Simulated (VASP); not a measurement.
# InSb3 (Fm-3m) in VASP: further runs

Runs on InSb3. Level: PBE+D3(BJ). Tasks: single point.

Everything below comes from runs of VASP 6.6.1. Logs are shortened: lines on timing, memory, paths and dates and some standing lists are left out, and cuts for length are marked.

### Step 1. The cell of the first run

The structure is cubic, space group Fm-3m (No. 225). Conventional cell: a = 7.381 Å, b = 7.381 Å, c = 7.381 Å, α = 90.00°, β = 90.00°, γ = 90.00°. In (site symmetry m-3m) has 14 Sb at 3.20 to 3.69 Å within 4.2 Å. Within 4.2 Å of Sb (site symmetry -43m) lie 4 In at 3.20 Å and 10 Sb at 3.20 to 3.69 Å. Within 4.2 Å of Sb (site symmetry m-3m) lie 8 Sb at 3.20 Å and 6 In at 3.69 Å.

### Step 2. Single point, PBE+D3(BJ) (25.13 Å³/atom)

Contents of INCAR:

```
ALGO = Normal
EDIFF = 1E-7
ENCUT = 520
GGA = PE
ISIF = 2
ISMEAR = 0
IVDW = 12
LASPH = T
LCHARG = F
LREAL = F
LWAVE = F
NBANDS = 22
NELM = 80
PREC = Accurate
SIGMA = 0.1
```

Contents of KPOINTS:

```
k-points
0
Gamma
  10 10 10
```

Contents of POSCAR:

```
InSb3
1.0
    0.0000000000      3.6902641731      3.6902641731
    3.6902641731      0.0000000000      3.6902641731
    3.6902641731      3.6902641731      0.0000000000
In Sb
1 3
Direct
    0.0000000000      0.0000000000      0.0000000000
    0.2500000000      0.2500000000      0.2500000000
    0.7500000000      0.7500000000      0.7500000000
    0.5000000000      0.5000000000      0.5000000000
```

Potentials or basis: VASP PAW PBE potentials, release 64 (In_d, Sb).

Run with:

```console
$ cat potpaw_PBE.64/In_d/POTCAR potpaw_PBE.64/Sb/POTCAR > POTCAR
$ mpirun -np 1 vasp_std > vasp.out
```

OUTCAR:

```text
EDIFF = 1E-7
   ENCUT = 520
   GGA = PE
   ISIF = 2
   ISMEAR = 0
   IVDW = 12
   LASPH = T
   LREAL = F
   NELM = 80
   PREC = Accurate
 IVDW          = 12

 ion  position               nearest neighbor table
   1  0.000  0.000  0.000-   3 3.20   3 3.20   3 3.20   2 3.20   2 3.20   2 3.20   3 3.20   2 3.20
                             4 3.69   4 3.69   4 3.69   4 3.69   4 3.69   4 3.69
   2  0.250  0.250  0.250-   1 3.20   1 3.20   1 3.20   4 3.20   4 3.20   4 3.20   4 3.20   1 3.20
                             3 3.69   3 3.69   3 3.69   3 3.69   3 3.69   3 3.69
   3  0.750  0.750  0.750-   4 3.20   4 3.20   4 3.20   1 3.20   1 3.20   1 3.20   4 3.20   1 3.20
                             2 3.69   2 3.69   2 3.69   2 3.69   2 3.69   2 3.69
   4  0.500  0.500  0.500-   2 3.20   2 3.20   2 3.20   3 3.20   3 3.20   3 3.20   3 3.20   2 3.20
                             1 3.69   1 3.69   1 3.69   1 3.69   1 3.69   1 3.69

  LATTYP: Found a face centered cubic cell.
 ALAT       =     7.3805283462

  Lattice vectors:

 A1 = (   0.0000000000,   3.6902641731,   3.6902641731)
 A2 = (   3.6902641731,   0.0000000000,   3.6902641731)
 A3 = (   3.6902641731,   3.6902641731,   0.0000000000)

Analysis of symmetry for initial positions (statically):
=====================================================================
 Subroutine PRICEL returns:
 Original cell was already a primitive cell.

 Routine SETGRP: Setting up the symmetry group for a
 face centered cubic supercell.

 Subroutine GETGRP returns: Found 48 space group operations
 (whereof 48 operations were pure point group operations)
 out of a pool of 48 trial point group operations.

The static configuration has the point symmetry O_h .

Analysis of symmetry for dynamics (positions and initial velocities):
=====================================================================
 Subroutine PRICEL returns:
 Original cell was already a primitive cell.

 Routine SETGRP: Setting up the symmetry group for a
 face centered cubic supercell.

 Subroutine GETGRP returns: Found 48 space group operations
 (whereof 48 operations were pure point group operations)
 out of a pool of 48 trial point group operations.

The dynamic configuration has the point symmetry O_h .

 Subroutine INISYM returns: Found 48 space group operations
 (whereof 48 operations are pure point group operations),
 and found     1 'primitive' translations

----------------------------------------------------------------------------------------

                                     Primitive cell

  volume of cell :     100.5084

  direct lattice vectors                    reciprocal lattice vectors
     0.000000000  3.690264173  3.690264173    -0.135491655  0.135491655  0.135491655
     3.690264173  0.000000000  3.690264173     0.135491655 -0.135491655  0.135491655
     3.690264173  3.690264173  0.000000000     0.135491655  0.135491655 -0.135491655

  length of vectors
     5.218821642  5.218821642  5.218821642     0.234678430  0.234678430  0.234678430

  position of ions in fractional coordinates (direct lattice)
     0.000000000  0.000000000  0.000000000
     0.250000000  0.250000000  0.250000000
     0.750000000  0.750000000  0.750000000
     0.500000000  0.500000000  0.500000000

  ion indices of the primitive-cell ions
   primitive index   ion index
                 1           1
                 2           2
                 3           3
                 4           4

----------------------------------------------------------------------------------------

 KPOINTS: k-points

Automatic generation of k-mesh.
 Grid dimensions read from file:
 generate k-points for:   10   10   10

 Generating k-lattice:

  Cartesian coordinates                     Fractional coordinates (reciprocal lattice)
    -0.013549165  0.013549165  0.013549165     0.100000000  0.000000000  0.000000000
     0.013549165 -0.013549165  0.013549165     0.000000000  0.100000000  0.000000000
     0.013549165  0.013549165 -0.013549165     0.000000000  0.000000000  0.100000000

  Length of vectors
     0.023467843  0.023467843  0.023467843

  Shift w.r.t. Gamma in fractional coordinates (k-lattice)
     0.000000000  0.000000000  0.000000000

 Subroutine IBZKPT returns following result:
 ===========================================

 Found     47 irreducible k-points:

 Following reciprocal coordinates:
            Coordinates               Weight
  0.000000  0.000000  0.000000      1.000000
  0.100000  0.000000  0.000000      8.000000
  0.200000  0.000000  0.000000      8.000000
  0.300000  0.000000  0.000000      8.000000
  0.400000  0.000000  0.000000      8.000000
  0.500000  0.000000  0.000000      4.000000
[... 16 lines left out ...]
  0.300000  0.300000  0.000000      6.000000
  0.400000  0.300000  0.000000     24.000000
 [... further k-points ...]
   k-points           NKPTS =     47   k-points in BZ     NKDIM =     47   number of bands    NBANDS=     22
   number of dos      NEDOS =    301   number of ions     NIONS =      4
   total plane-waves  NPLWV =  64000
   dimension x,y,z NGX =    40 NGY =   40 NGZ =   40
   dimension x,y,z NGXF=    80 NGYF=   80 NGZF=   80
   ions per type =               1   3
   NGX,Y,Z   is equivalent  to a cutoff of  12.74, 12.74, 12.74 a.u.
   NGXF,Y,Z  is equivalent  to a cutoff of  25.48, 25.48, 25.48 a.u.
 SYSTEM =  unknown system
   PREC   = accura    normal or accurate (medium, high low for compatibility)
   ISTART =      0    job   : 0-new  1-cont  2-samecut
   ICHARG =      2    charge: 1-file 2-atom 10-const
   ISPIN  =      1    spin polarized calculation?
   LNONCOLLINEAR =      F non collinear calculations
   LSORBIT =      F    spin-orbit coupling
   LASPH  =      T    aspherical Exc in radial PAW
   ENCUT  =  520.0 eV  38.22 Ry    6.18 a.u.   9.70  9.70  9.70*2*pi/ulx,y,z
   NELM   =     80;   NELMIN=  2; NELMDL= -5     # of ELM steps
   EDIFF  = 0.1E-06   stopping-criterion for ELM
   LREAL  =      F    real-space projection
   EDIFFG = 0.1E-05   stopping-criterion for IOM
   NSW    =      0    number of steps for IOM
   IBRION =     -1    ionic relax: 0-MD 1-quasi-New 2-CG
   NFREE  =      0    steps in history (QN), initial steepest desc. (CG)
   ISIF   =      2    stress and relaxation
   ISYM   =      2    0-nonsym 1-usesym 2-fastsym
   POTIM  = 0.5000    time-step for ionic-motion
   TEBEG  =    0.0;   TEEND  =   0.0 temperature during run
   PSTRESS=    0.0 pullay stress
   NELECT =      28.0000    total number of electrons
   NUPDOWN=      -1.0000    fix difference up-down
   EMIN   =  10.00;   EMAX   =-10.00  energy-range for DOS
   EFERMI =   0.00;   METHOD = LEGACY
   ISMEAR =     0;   SIGMA  =   0.10  broadening in eV -4-tet -1-fermi 0-gaus
   EFERMI_NEDOS =   21; number of points for ismear=-14 and -15
   IALGO  =     38    algorithm
   IMIX   =      4    mixing-type and parameters
     AMIX     =   0.40;   BMIX     =  1.00
     AMIX_MAG =   1.60;   BMIX_MAG =  1.00
  volume/ion in A,a.u.               =      25.13       169.57
  Fermi-wavevector in a.u.,A,eV,Ry     =   1.069203  2.020500 15.554105  1.143194
  Thomas-Fermi vector in A             =   2.204875
   LORBIT       =      0    0 simple, 1 ext, 2 COOP (PROOUT), +10 PAW based schemes
   GGA     = PE    functional components
   LHFCALC =     F    Hartree Fock is set to
   AEXX    =    0.0000 exact exchange contribution
   IVDW    =    12    specifies the selected vdW correction
   LEPSILON=     F    determine dielectric tensor
   LRPA    =     F    only Hartree local field effects (RPA)
 non-spin polarized calculation
 Gauss-broadening in eV      SIGMA  =   0.10
  energy-cutoff  :      520.00
  volume of cell :      100.51
 maximum number of plane-waves:      2733
   NGX = 19   NGY = 19   NGZ = 19

 number of electron      28.0000008 magnetization

 Free energy of the ion-electron system (eV)
  ---------------------------------------------------
  ext. energy  EPLUGINS =         0.00000000
  ---------------------------------------------------
  free energy    TOTEN  =       -14.18431937 eV

  energy without entropy =      -14.17674272  energy(sigma->0) =      -14.18053104

 E-fermi :   9.0167     XC(G=0): -10.5158

 val. band max:        9.0160764497   @ k =   0.2000   0.0000   0.0000
 cond. band min:       9.0606856271   @ k =   0.4000   0.4000   0.0000
 fundamental gap:      0.0446091774
 Fermi energy:         9.0166602524

 k-point     1 :       0.0000    0.0000    0.0000
  band No.  band energies     occupation
      1      -5.5357      2.00000
      2      -5.5357      2.00000
      3      -5.5357      2.00000
      4      -5.4930      2.00000
      5      -5.4930      2.00000
      6      -3.8121      2.00000
[... 14 lines left out ...]
     21      16.4714      0.00000
     22      16.4714      0.00000

 k-point     2 :       0.1000    0.0000    0.0000
  band No.  band energies     occupation
      1      -5.5377      2.00000
      2      -5.5348      2.00000
      3      -5.5348      2.00000
      4      -5.4933      2.00000
      5      -5.4933      2.00000
      6      -3.7314      2.00000
[... 14 lines left out ...]
     21      15.6940      0.00000
     22      16.2560      0.00000

 k-point     3 :       0.2000    0.0000    0.0000
  band No.  band energies     occupation
      1      -5.5433      2.00000
      2      -5.5326      2.00000
      3      -5.5326      2.00000
      4      -5.4940      2.00000
      5      -5.4940      2.00000
      6      -3.4901      2.00000
[... 14 lines left out ...]
     21      14.1692      0.00000
     22      15.5202      0.00000

 k-point     4 :       0.3000    0.0000    0.0000
  band No.  band energies     occupation
      1      -5.5510      2.00000
      2      -5.5301      2.00000
      3      -5.5301      2.00000
      4      -5.4945      2.00000
      5      -5.4945      2.00000
      6      -3.0942      2.00000
[... 14 lines left out ...]
     21      14.2233      0.00000
     22      14.9162      0.00000

 k-point     5 :       0.4000    0.0000    0.0000
  band No.  band energies     occupation
      1      -5.5577      2.00000
      2      -5.5285      2.00000
      3      -5.5285      2.00000
      4      -5.4946      2.00000
      5      -5.4946      2.00000
      6      -2.5744      2.00000
[... 14 lines left out ...]
     21      14.5303      0.00000
     22      16.2551      0.00000

 k-point     6 :       0.5000    0.0000    0.0000
  band No.  band energies     occupation
      1      -5.5603      2.00000
      2      -5.5279      2.00000
      3      -5.5279      2.00000
      4      -5.4946      2.00000
      5      -5.4946      2.00000
      6      -2.1828      2.00000
[... 14 lines left out ...]
     21      15.2990      0.00000
     22      17.6522      0.00000

 k-point     7 :       0.1000    0.1000    0.0000
  band No.  band energies     occupation
      1      -5.5391      2.00000
      2      -5.5341      2.00000
      3      -5.5341      2.00000
      4      -5.4943      2.00000
      5      -5.4927      2.00000
      6      -3.7045      2.00000
[... 324 lines left out ...]
      6      -1.9551      2.00000
[... 14 lines left out ...]
     21      14.6416      0.00000
     22      17.2912      0.00000

 k-point    21 :      -0.3000    0.2000    0.0000
  band No.  band energies     occupation
      1      -5.5494      2.00000
      2      -5.5367      2.00000
      3      -5.5261      2.00000
      4      -5.4976      2.00000
      5      -5.4962      2.00000
      6      -2.4745      2.00000
[... 14 lines left out ...]
     21      14.7257      0.00000
     22      16.1346      0.00000

 k-point    22 :      -0.2000    0.2000    0.0000
  band No.  band energies     occupation
      1      -5.5475      2.00000
      2      -5.5343      2.00000
      3      -5.5287      2.00000
      4      -5.4964      2.00000
      5      -5.4952      2.00000
      6      -2.9592      2.00000
[... 14 lines left out ...]
     21      14.8485      0.00000
     22      15.2809      0.00000

 k-point    23 :       0.3000    0.3000    0.0000
  band No.  band energies     occupation
      1      -5.5592      2.00000
      2      -5.5241      2.00000
      3      -5.5241      2.00000
      4      -5.5054      2.00000
      5      -5.4906      2.00000
      6      -2.8512      2.00000
[... 14 lines left out ...]
     21      13.5876      0.00000
     22      13.5876      0.00000

 k-point    24 :       0.4000    0.3000    0.0000
  band No.  band energies     occupation
      1      -5.5626      2.00000
      2      -5.5236      2.00000
      3      -5.5218      2.00000
      4      -5.5080      2.00000
      5      -5.4905      2.00000
      6      -2.4617      2.00000
[... 14 lines left out ...]
     21      13.7717      0.00000
     22      13.8407      0.00000

 [... further k-points ...]

------------------------ aborting loop because EDIFF is reached ----------------------------------------

 Edisp (eV)   -2.01592

 E8    (eV) :    -0.9449

  FORCE on cell =-STRESS in cart. coord.  units (eV):
  Direction    XX          YY          ZZ          XY          YZ          ZX
  --------------------------------------------------------------------------------------
  -------------------------------------------------------------------------------------
  Total       1.17768     1.17768     1.17768     0.00000     0.00000     0.00000
  in kB      18.77304    18.77304    18.77304     0.00000     0.00000     0.00000
  external pressure =       18.77 kB  Pullay stress =        0.00 kB

 VOLUME and BASIS-vectors are now :
 -----------------------------------------------------------------------------
  energy-cutoff  :      520.00
  volume of cell :      100.51
      direct lattice vectors                 reciprocal lattice vectors
     0.000000000  3.690264173  3.690264173    -0.135491655  0.135491655  0.135491655
     3.690264173  0.000000000  3.690264173     0.135491655 -0.135491655  0.135491655
     3.690264173  3.690264173  0.000000000     0.135491655  0.135491655 -0.135491655

 POSITION                                       TOTAL-FORCE (eV/Angst)
 -----------------------------------------------------------------------------------
      0.00000      0.00000      0.00000         0.000000      0.000000     -0.000000
      1.84513      1.84513      1.84513        -0.000000     -0.000000      0.000000
      5.53540      5.53540      5.53540        -0.000000      0.000000     -0.000000
      3.69026      3.69026      3.69026         0.000000      0.000000     -0.000000
 -----------------------------------------------------------------------------------
    total drift:                               -0.000000      0.000000      0.000000

  FREE ENERGIE OF THE ION-ELECTRON SYSTEM (eV)
  ---------------------------------------------------
  free  energy   TOTEN  =       -16.2002429295 eV

  energy  without entropy=      -16.1926662784  energy(sigma->0) =      -16.19645460
```

Run time: 92 s. Hardware: 1 thread of Intel Xeon 8481C, shared host; peak memory 0.3 GiB.

Results:

```
Free energy                : -16.2002 eV
Pressure                   : 1.9 GPa
Band gap on the k mesh     : zero (bands 14 and 15 overlap by 3.21 eV)
Dispersion energy per atom : -0.504 eV
```

Caveat: spin-orbit coupling is left out, which moves the levels of the heavy elements.

### Step 3. Single point, PBE+D3(BJ) (26.68 Å³/atom)

This run uses another cell than the first one, of 26.68 Å³/atom.

Contents of INCAR:

```
PREC     = Accurate       # precision mode
ENCUT    = 520            # plane-wave cutoff, eV
EDIFF    = 1E-7           # SCF threshold, eV
ISMEAR   = 0              # smearing method
SIGMA    = 0.1            # smearing width, eV
LREAL    = False          # projectors in reciprocal space
LASPH    = True           # aspherical terms in the spheres
NELM     = 100            # most SCF steps
ALGO     = Normal         # electronic algorithm
ISIF     = 2              # what is computed and relaxed
LWAVE    = False          # write WAVECAR
LCHARG   = False          # write CHGCAR
GGA      = PE             # functional
IVDW     = 12             # dispersion correction
NBANDS   = 22             # bands
```

Contents of KPOINTS:

```
regular mesh
0
Gamma
  10 10 10
```

Contents of POSCAR:

```
InSb3
1.0
    0.0000000000      3.7648350556      3.7648350556
    3.7648350556      0.0000000000      3.7648350556
    3.7648350556      3.7648350556      0.0000000000
In Sb
1 3
Direct
    0.0000000000      0.0000000000      0.0000000000
    0.2500000000      0.2500000000      0.2500000000
    0.7500000000      0.7500000000      0.7500000000
    0.5000000000      0.5000000000      0.5000000000
```

Potentials or basis: VASP PAW PBE potentials, release 64 (In_d, Sb).

Run with:

```console
$ cat potpaw_PBE.64/In_d/POTCAR potpaw_PBE.64/Sb/POTCAR > POTCAR
$ mpirun -np 1 vasp_std > vasp.out
```

Wall time 86 s (1 thread of Intel Xeon 8481C, shared host); peak memory 0.31 GiB.

It converged, with:

| Quantity | Value |
| --- | --- |
| Free energy | -16.1993 eV |
| Pressure | -1.8 GPa |
| Band gap on the k mesh | zero (bands 14 and 15 overlap by 3.37 eV) |
| Dispersion energy per atom | -0.475 eV |

Levels at points of the mesh, in eV from the Fermi level:
| k point | band 11 | band 12 | band 13 | band 14 | band 15 | band 16 | band 17 | band 18 |
| --- | --- | --- | --- | --- | --- | --- | --- | --- |
| (0.00, 0.00, 0.00) | -2.53 | -2.42 | -2.42 | -2.42 | -2.21 | -0.71 | -0.71 | -0.71 |
| (0.50, 0.00, 0.00) | -3.49 | -2.67 | -2.67 | -0.19 | -0.02 | 1.99 | 1.99 | 3.09 |
| (0.50, 0.50, 0.00) | -5.17 | 0.45 | 0.94 | 0.94 | 1.36 | 1.78 | 1.88 | 1.88 |

Caveat: spin-orbit coupling is left out, which moves the levels of the heavy elements.

(Part 1 of 2 ends here.)

The gap in the log of VASP goes by the Fermi energy; the results here count the filled bands.